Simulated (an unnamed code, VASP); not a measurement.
# Cu: VASP beside the unnamed code

The input POSCAR:

```
Cu
1.0
    0.0000000000      1.8346125000      1.8075000000
    1.8346125000      0.0000000000      1.8075000000
    1.8346125000      1.8346125000      0.0000000000
Cu
1
Direct
    0.0000000000      0.0000000000      0.0000000000
```

File INCAR.step1:

```
ALGO = Normal
EDIFF = 1E-4
ENCUT = 520
GGA = PE
ISMEAR = 0
LASPH = True
LCHARG = False
LREAL = False
LWAVE = True
NBANDS = 12
NELM = 80
PREC = Accurate
SIGMA = 0.15
```

INCAR.step2

```
ALGO = Normal
EDIFF = 1E-6
ENCUT = 520
ISIF = 2
ISMEAR = 0
ISTART = 1
LASPH = True
LCHARG = False
LMIXTAU = True
LREAL = False
LWAVE = False
METAGGA = R2SCAN
NBANDS = 12
NELM = 80
PREC = Accurate
SIGMA = 0.15
```

The input KPOINTS:

```
k-points
0
Gamma
  22 22 22
```

Input for the unnamed code:

```yaml
crystal:
  lattice:
    - [0.0, 1.8346125, 1.8075]
    - [1.8346125, 0.0, 1.8075]
    - [1.8346125, 1.8346125, 0.0]
  atoms:
    - { symbol: Cu, position: [0.0, 0.0, 0.0] }
basis:
  ecutwfc: 500
kpoints:
  mp_grid: { grid: [22, 22, 22] }
hamiltonian:
  xc: r2scan
scf:
  occupations: { method: gaussian, width: 0.15 }
output:
  forces: true
  stress: true
  eigenvalues: true
```

Change from the starting cell: strain +0.015 along x and y, +0.000 along z, atoms carried along.

Alike in both runs: task single point; functional r2SCAN; k mesh 22 × 22 × 22; occupations gaussian, width 0.15 eV; no spin polarisation.

|  | VASP | unnamed code |
| --- | --- | --- |
| version | VASP 6.6.1 | unnamed code |
| potentials or method | VASP PAW PBE potentials, release 64 (Cu) | scalar-relativistic, plane waves, PAW |
| plane-wave cutoff (eV) | 520 | 500 |
| valence electrons in the cell | 11 | 19 |

The unnamed code gave:

* gap on the k mesh at the Fermi level (eV): none
* pressure (GPa): -8.6
* traceless stress, the component that is largest in VASP (GPa): 0.49

What did VASP give for the same quantities?

gap on the k mesh at the Fermi level (eV): none; pressure (GPa): -8.0; traceless stress, the component that is largest in VASP (GPa): 0.51.

VASP's potentials were made for PBE, not for r2SCAN. A gap of «none» marks a metal or a gap that the smearing closes. VASP's potentials hold 11 valence electrons a cell and the unnamed code's 19, so a difference there can come from the potentials and not from the codes.

Run times:

|  | VASP | unnamed code |
| --- | --- | --- |
| wall time | not given | 37 s |
| run on | 1 core | 1 thread |
| processor | Intel Xeon Platinum 8488C (Sapphire Rapids) | Intel Xeon at 2.5 GHz (Skylake/Cascade Lake) |
| launch command | `mpirun -np 1 vasp_std > vasp.out` | `dft run input.yaml --threads 1 --pin off --max-ram 2560MiB --backend cpu --events-out ev --progress --plain --runs-dir out` |

Each time is that of a single run on a shared host, so it is rough. A time includes anything else that the run computed. The unnamed code was a development build. These times show the scale of the cost.
